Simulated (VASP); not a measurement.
Here is a VASP 6.6.1 calculation.

The input INCAR:

```
SYSTEM = Na2H6PtN6
PREC     = Accurate       ! precision mode
ENCUT    = 520            ! plane-wave cutoff, eV
EDIFF    = 1E-7           ! SCF threshold, eV
ISMEAR   = -1             ! smearing method
SIGMA    = 0.1            ! smearing width, eV
LREAL    = Auto         
LASPH    = .True.         ! aspherical terms in the spheres
NELM     = 80             ! most SCF steps
ALGO     = Normal         ! electronic algorithm
ISIF     = 2              ! what is computed and relaxed
LWAVE    = .False.        ! write WAVECAR
LCHARG   = .False.        ! write CHGCAR
GGA      = PE             ! functional
NBANDS   = 43             ! bands
```

KPOINTS

```
regular mesh
0
Gamma
  5 5 6
  0 0 0
```

POSCAR

```
Na2H6PtN6
1.0
    2.9613520000      5.1292080000      0.0000000000
   -2.9613520000      5.1292080000      0.0000000000
    0.0000000000      0.0000000000      4.8297820000
N Pt Na H
6 1 2 6
Direct
    0.2960000000      0.7270000000      0.2560000000
    0.9770000000      0.2960000000      0.2560000000
    0.7270000000      0.9770000000      0.2560000000
    0.7040000000      0.2730000000      0.7440000000
    0.0230000000      0.7040000000      0.7440000000
    0.2730000000      0.0230000000      0.7440000000
    0.0000000000      0.0000000000      0.0000000000
    0.3333000000      0.3334000000      0.0000000000
    0.6667000000      0.6666000000      0.0000000000
    0.3460000000      0.8030000000      0.4040000000
    0.8510000000      0.3460000000      0.4040000000
    0.8030000000      0.8510000000      0.4040000000
    0.6540000000      0.1970000000      0.5960000000
    0.1490000000      0.6540000000      0.5960000000
    0.1970000000      0.1490000000      0.5960000000
```

Potentials or basis: VASP PAW PBE potentials, release 64 (N, Pt, Na_pv, H).

Command:

```bash
$ cat potpaw_PBE.64/N/POTCAR potpaw_PBE.64/Pt/POTCAR potpaw_PBE.64/Na_pv/POTCAR potpaw_PBE.64/H/POTCAR > POTCAR
$ mpirun -np 1 vasp_std > vasp.out
```

**Question.** Predict the largest force.

**Answer.** 4.481 eV/Å.

**Question.** What does it give for the band gap on the k mesh?

**Answer.** Zero (bands 30 and 31 overlap by 0.21 eV).

**Question.** Estimate the pressure.

**Answer.** 2.3 GPa.

Forces in eV/Å, atoms in the order of the input:
```
N   -0.377 -2.875 -3.416
N    2.679  1.111 -3.415
N   -2.302  1.764 -3.416
N    0.377  2.875  3.416
N   -2.679 -1.111  3.415
N    2.302 -1.764  3.416
Pt   0.000  0.000  0.000
Na   0.001 -0.001  0.966
Na  -0.001  0.001 -0.966
H   -0.654  2.588  2.534
H   -1.914 -1.860  2.534
H    2.568 -0.728  2.534
H    0.654 -2.588 -2.534
H    1.914  1.860 -2.534
H   -2.568  0.728 -2.534
```

Caveat: spin-orbit coupling is left out, which moves the levels of the heavy elements; forces of over 1 eV/Å act on the atoms, so gaps and moduli don't describe the material at rest.

Run time: the PBE single point behind this (15 atoms in its input) took 25 min on one MPI rank of Intel Xeon 8481C. The host was shared, so the time is rough.
